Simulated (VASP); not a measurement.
InGaAs2:

```
Ga In As
1.0
     0.00000    5.85580    5.85580
     5.85580    0.00000    5.85580
     5.85580    5.85580    0.00000
Ga In As
4 4 8
Cartesian
  0.0000 0.0000 0.0000
  2.9279 0.0000 2.9279
  2.9279 5.8558 2.9279
  5.8558 5.8558 5.8558
  2.9279 2.9279 0.0000
  5.8558 2.9279 2.9279
  0.0000 2.9279 2.9279
  2.9279 2.9279 5.8558
  1.4640 1.4640 1.4640
  4.3918 4.3918 1.4640
  4.3919 1.4640 4.3918
  7.3198 4.3918 4.3918
  1.4640 4.3919 4.3919
  4.3918 7.3198 4.3919
  4.3919 4.3919 7.3198
  7.3198 7.3198 7.3198
```

```yaml
Program: VASP 6.6.1
Task: relaxation of the atoms
Functional: PBEsol
Potentials_or_basis: VASP PAW PBE potentials, release 64 (Ga_d, In_d, As)
Cutoff: 520 eV
k_mesh: 3 × 3 × 3
Occupations: gaussian, width 0.01 eV
Spin: no spin polarisation
```

At the start: pressure 1.7 GPa; volume 25.10 Å³/atom.

Q: Where does the relaxation end?

A: Over 5 steps the energy falls by 40.3 meV/atom at a fixed cell; space group P-4m2 (No. 115, to 0.1 Å) before and after.

Step by step:
| step | energy change (eV) | largest force (eV/Å) | pressure (GPa) |
| --- | --- | --- | --- |
| 1 | 0.0000 | 1.3719 | 1.67 |
| 2 | -0.5209 | 0.5953 | 1.09 |
| 3 | -0.6443 | 0.0165 | 0.83 |
| 4 | -0.6443 | 0.0103 | 0.81 |
| 5 | -0.6444 | 0.0040 | 0.83 |

Final structure:
```
CELL_PARAMETERS angstrom
0.00000 5.85580 5.85580
5.85580 0.00000 5.85580
5.85580 5.85580 0.00000
ATOMIC_POSITIONS crystal
Ga 0.00000 0.00000 0.00000
Ga 0.00000 0.50000 0.00000
Ga 0.50000 0.00000 0.50000
Ga 0.50000 0.50000 0.50000
In 0.00000 0.00000 0.50000
In 0.00000 0.50000 0.50000
In 0.50000 0.00000 0.00000
In 0.50000 0.50000 0.00000
As 0.11487 0.13513 0.11487
As 0.13513 0.11487 0.63513
As 0.11487 0.63513 0.11487
As 0.13513 0.61487 0.63513
As 0.63513 0.11487 0.13513
As 0.61487 0.13513 0.61487
As 0.63513 0.61487 0.13513
As 0.61487 0.63513 0.61487
```

Caveat: the PAW data sets were made with another functional, which shifts forces and pressure a little.

Run time: the PBEsol relaxation behind this (16 atoms in its input) needed 12 min on 4 MPI ranks of Intel Xeon Platinum 8259CL (Skylake/Cascade Lake). The command was `mpirun -np 4 vasp_std > vasp.out`. The host was shared, so the time is rough.
